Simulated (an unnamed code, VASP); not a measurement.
# Rb4O in VASP and in the unnamed code

```
CELL_PARAMETERS angstrom
5.65832 0.00000 0.00000
0.00000 5.65832 0.00000
0.00000 0.00000 5.65832
ATOMIC_POSITIONS crystal
Rb 0.00000 0.50000 0.50000
Rb 0.50000 0.00000 0.50000
Rb 0.50000 0.50000 0.00000
Rb 0.00000 0.00000 0.00000
O 0.50000 0.50000 0.50000
```

Alike in both runs: task relaxation of cell and atoms; functional PBE; k mesh 4 × 4 × 4; occupations gaussian, width 0.1 eV; no spin polarisation.

|  | VASP | unnamed code |
| --- | --- | --- |
| version | VASP 6.6.1 | unnamed code |
| potentials or method | VASP PAW PBE potentials, release 64 (Rb_sv, O), cutoff 600 eV | scalar-relativistic, plane waves, PAW |
| valence electrons in the cell | 42 | 42 |

The unnamed code gave:

| Item | Value |
| --- | --- |
| gap on the k mesh at the Fermi level, each at its own relaxed structure (eV) | none |
| relaxed volume (Å³/atom) | 46.38 |
| relaxed length of the cell vector where the two differ most in proportion (Å) | 6.144 |

**Question.** What did VASP give for the same quantities?

**Answer.** gap on the k mesh at the Fermi level, each at its own relaxed structure (eV): none; relaxed volume (Å³/atom): 46.90; relaxed length of the cell vector where the two differ most in proportion (Å): 6.166.

A gap of «none» marks a metal or a gap that the smearing closes.

Noted on VASP's run: the volume moved by over 15 %.

Cost of the runs:

|  | VASP | unnamed code |
| --- | --- | --- |
| wall time | not given | 42 s |
| run on | 1 core | 1 thread |
| processor | Intel Xeon Platinum 8559C (Emerald Rapids) | Arm Neoverse N1 |
| launch command | `mpirun -np 1 vasp_std > vasp.out` | `dft run input.yaml --threads 1 --pin off --max-ram 2560MiB --backend cpu --events-out ev --progress --plain --runs-dir out` |

Each time is that of a single run on a host shared with other jobs, which can slow it. The unnamed code's time covers its whole relaxation, of 6 steps. The unnamed code was a development build. These times show the scale of the cost.
